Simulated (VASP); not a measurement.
# Mo in VASP: single point with PBE

Aim: the single point of Mo with PBE.

Program: VASP 6.6.1. These are calculated values, not measurements. Logs are shortened: lines on timing, memory, paths and dates and some standing lists are left out, and cuts for length are marked.

## Step 1: The cell of the first run

The cell holds a slab with vacuum, 4 atoms: a = 3.249 Å, b = 3.249 Å, c = 26.667 Å, α = 90.00°, β = 90.00°, γ = 90.00°.

## Step 2: Single point, PBE

The input, INCAR:

```
ALGO     = Normal         # electronic algorithm
DIPOL    = 0.5 0.5 0.678
EDIFF    = 1E-6           # SCF threshold, eV
ENCUT    = 400            # plane-wave cutoff, eV
GGA      = PE             # functional
GGA_COMPAT= False        
IDIPOL   = 3            
ISIF     = 2              # what is computed and relaxed
ISMEAR   = 1              # smearing method
LASPH    = True           # aspherical terms in the spheres
LCHARG   = False          # write CHGCAR
LDIPOL   = True         
LREAL    = False          # projectors in reciprocal space
LWAVE    = False          # write WAVECAR
NBANDS   = 36             # bands
NELM     = 120            # most SCF steps
NELMDL   = -8           
PREC     = Accurate       # precision mode
SIGMA    = 0.1            # smearing width, eV
```

The input, KPOINTS:

```
k-points
0
Gamma
  10 10 1
```

The input, POSCAR:

```
Mo
1.0
    3.2492474845      0.0000000000      0.0000000000
    0.0000000000      3.2492474845      0.0000000000
    0.0000000000      0.0000000000     26.6673274123
Mo
4
Direct
    0.5000000000      0.5000000000      0.5988435934
    0.0000000000      0.0000000000      0.6457023535
    0.5000000000      0.5000000000      0.7107013667
    0.0000000000      0.0000000000      0.7575377194
```

Potentials or basis: VASP PAW PBE potentials, release 64 (Mo_sv).

Command:

```
$ cat potpaw_PBE.64/Mo_sv/POTCAR > POTCAR
$ mpirun -np 1 vasp_std > vasp.out
```

OUTCAR:

```text
EDIFF = 1E-6
   ENCUT = 400
   GGA = PE
   ISIF = 2
   ISMEAR = 1
   LASPH = True
   LREAL = False
   NELM = 120
   NELMDL = -8
   PREC = Accurate

 ion  position               nearest neighbor table
   1  0.500  0.500  0.599-   2 2.62   2 2.62   2 2.62   2 2.62   3 2.98
   2  0.000  0.000  0.646-   1 2.62   1 2.62   1 2.62   1 2.62   3 2.88   3 2.88   3 2.88   3 2.88
                             4 2.98
   3  0.500  0.500  0.711-   4 2.62   4 2.62   4 2.62   4 2.62   2 2.88   2 2.88   2 2.88   2 2.88
                             1 2.98
   4  0.000  0.000  0.758-   3 2.62   3 2.62   3 2.62   3 2.62   2 2.98

  LATTYP: Found a simple tetragonal cell.
 ALAT       =     3.2492474845
 C/A-ratio  =     8.2072318405

  Lattice vectors:

 A1 = (   3.2492474845,   0.0000000000,   0.0000000000)
 A2 = (   0.0000000000,   3.2492474845,   0.0000000000)
 A3 = (   0.0000000000,   0.0000000000,  26.6673274123)

Analysis of symmetry for initial positions (statically):
=====================================================================
 Subroutine PRICEL returns:
 Original cell was already a primitive cell.

 Routine SETGRP: Setting up the symmetry group for a
 simple tetragonal supercell.

 Subroutine GETGRP returns: Found  8 space group operations
 (whereof  8 operations were pure point group operations)
 out of a pool of 16 trial point group operations.

The static configuration has the point symmetry C_4v.

Analysis of symmetry for dynamics (positions and initial velocities):
=====================================================================
 Subroutine PRICEL returns:
 Original cell was already a primitive cell.

 Routine SETGRP: Setting up the symmetry group for a
 simple tetragonal supercell.

 Subroutine GETGRP returns: Found  8 space group operations
 (whereof  8 operations were pure point group operations)
 out of a pool of 16 trial point group operations.

The dynamic configuration has the point symmetry C_4v.

 Subroutine INISYM returns: Found  8 space group operations
 (whereof  8 operations are pure point group operations),
 and found     1 'primitive' translations

----------------------------------------------------------------------------------------

                                     Primitive cell

  volume of cell :     281.5432

  direct lattice vectors                    reciprocal lattice vectors
[... 92 lines left out ...]
   NFREE  =      0    steps in history (QN), initial steepest desc. (CG)
   ISIF   =      2    stress and relaxation
   ISYM   =      2    0-nonsym 1-usesym 2-fastsym
   POTIM  = 0.5000    time-step for ionic-motion
   TEBEG  =    0.0;   TEEND  =   0.0 temperature during run
   PSTRESS=    0.0 pullay stress
   NELECT =      56.0000    total number of electrons
   NUPDOWN=      -1.0000    fix difference up-down
   EMIN   =  10.00;   EMAX   =-10.00  energy-range for DOS
   EFERMI =   0.00;   METHOD = LEGACY
   ISMEAR =     1;   SIGMA  =   0.10  broadening in eV -4-tet -1-fermi 0-gaus
   EFERMI_NEDOS =   21; number of points for ismear=-14 and -15
   IALGO  =     38    algorithm
   IMIX   =      4    mixing-type and parameters
     AMIX     =   0.40;   BMIX     =  1.00
     AMIX_MAG =   1.60;   BMIX_MAG =  1.00
  volume/ion in A,a.u.               =      70.39       474.99
  Fermi-wavevector in a.u.,A,eV,Ry     =   0.955629  1.805876 12.425195  0.913226
  Thomas-Fermi vector in A             =   2.084484
   LORBIT       =      0    0 simple, 1 ext, 2 COOP (PROOUT), +10 PAW based schemes
   GGA     = PE    functional components
   LHFCALC =     F    Hartree Fock is set to
   AEXX    =    0.0000 exact exchange contribution
   IVDW    =     0    specifies the selected vdW correction
   LEPSILON=     F    determine dielectric tensor
   LRPA    =     F    only Hartree local field effects (RPA)
 non-spin polarized calculation
 Methfessel and Paxton  Order N= 1 SIGMA  =   0.10
  energy-cutoff  :      400.00
  volume of cell :      281.54
 maximum number of plane-waves:      5168
 NGX is ok and might be reduce to    24

 dipolmoment           0.000000      0.000000     -0.000504 electrons x Angstroem

 number of electron      56.0000001 magnetization

 dipolmoment           0.000000      0.000000      0.000048 electrons x Angstroem

 Free energy of the ion-electron system (eV)
  ---------------------------------------------------
  ext. energy  EPLUGINS =         0.00000000
  ---------------------------------------------------
  free energy    TOTEN  =       -39.55142180 eV

  energy without entropy =      -39.54733257  energy(sigma->0) =      -39.55005872

 E-fermi :  -0.2470     XC(G=0):  -3.8405

 val. band max:       -0.2505133661   @ k =   0.3000   0.3000   0.0000
 cond. band min:      -0.2465506411   @ k =   0.2000   0.2000   0.0000
 fundamental gap:      0.0039627250
 Fermi energy:        -0.2469933340

 k-point     1 :       0.0000    0.0000    0.0000
  band No.  band energies     occupation
      1     -61.1761      2.00000
      2     -61.0656      2.00000
      3     -60.6913      2.00000
      4     -60.6807      2.00000
      5     -35.4592      2.00000
      6     -35.4592      2.00000
[... 808 lines left out ...]
     35       2.2919      0.00000
     36       2.2920      0.00000

------------------------ aborting loop because EDIFF is reached ----------------------------------------

 vacuum level on the upper side and lower side of the slab       (xc-potential included)        -0.007        -0.008

  FORCE on cell =-STRESS in cart. coord.  units (eV):
  Direction    XX          YY          ZZ          XY          YZ          ZX
  --------------------------------------------------------------------------------------
  -------------------------------------------------------------------------------------
  Total       -5.2831993     -5.2831993     -0.2964125      0.0000000     -0.0000000      0.0000000
  in kB      -30.0650895    -30.0650895     -1.6867937      0.0000000     -0.0000000      0.0000000
  external PRESSURE =     -20.6056576 kB  Pullay stress =       0.0000000 kB

 VOLUME and BASIS-vectors are now :
 -----------------------------------------------------------------------------
  energy-cutoff  :      400.00
  volume of cell :      281.54
      direct lattice vectors                 reciprocal lattice vectors
     3.249247485  0.000000000  0.000000000     0.307763568  0.000000000  0.000000000
     0.000000000  3.249247485  0.000000000     0.000000000  0.307763568  0.000000000
     0.000000000  0.000000000 26.667327412     0.000000000  0.000000000  0.037499071

 POSITION                                       TOTAL-FORCE (eV/Angst)
 -----------------------------------------------------------------------------------
      1.62462      1.62462     15.96956        -0.000000     -0.000000      0.011591
      0.00000      0.00000     17.21916        -0.000000     -0.000000     -0.087465
      1.62462      1.62462     18.95251         0.000000     -0.000000      0.080976
      0.00000      0.00000     20.20151        -0.000000      0.000000     -0.005102
 -----------------------------------------------------------------------------------
    total drift:                                0.000000     -0.000000     -0.001037

  FREE ENERGIE OF THE ION-ELECTRON SYSTEM (eV)
  ---------------------------------------------------
  free  energy   TOTEN  =       -39.5514218029 eV

  energy  without entropy=      -39.5473325684  energy(sigma->0) =      -39.55005872

 vacuum level on the upper side and lower side of the slab         3.660         3.659
```

OSZICAR:

```text
N       E                     dE             d eps       ncg     rms          rms(c)
DAV:   1     0.391973806929E+03    0.39197E+03   -0.32396E+04  2224   0.107E+03
DAV:   2    -0.274233751654E+02   -0.41940E+03   -0.41078E+03  1840   0.336E+02
DAV:   3    -0.427130282535E+02   -0.15290E+02   -0.14721E+02  1824   0.530E+01
[... 21 lines left out ...]
DAV:  25    -0.395513599583E+02   -0.73545E-04   -0.10169E-05  1560   0.193E-02    0.510E-03
DAV:  26    -0.395513994088E+02   -0.39451E-04   -0.26636E-06  1236   0.870E-03    0.101E-03
DAV:  27    -0.395514092032E+02   -0.97944E-05   -0.26635E-07  1060   0.246E-03    0.818E-04
DAV:  28    -0.395514192672E+02   -0.10064E-04   -0.32868E-07  1052   0.189E-03    0.521E-04
DAV:  29    -0.395514209587E+02   -0.16915E-05   -0.78222E-08  1024   0.130E-03    0.282E-04
DAV:  30    -0.395514218029E+02   -0.84416E-06   -0.21785E-08   888   0.522E-04
   1 F= -.39551422E+02 E0= -.39550059E+02  d E =-.408923E-02
```

Wall time 4.6 min (1 thread of Intel Xeon 8481C, shared host); peak memory 0.36 GiB.

Results:

| Quantity | Value |
| --- | --- |
| Free energy | -39.5514 eV |
| Largest force | 0.087 eV/Å |
| Band gap on the k mesh | zero (bands 28 and 29 overlap by 1.13 eV) |

Forces in eV/Å, atoms in the order of the input:
```
Mo   0.000  0.000  0.012
Mo   0.000  0.000 -0.087
Mo   0.000  0.000  0.081
Mo   0.000  0.000 -0.005
```
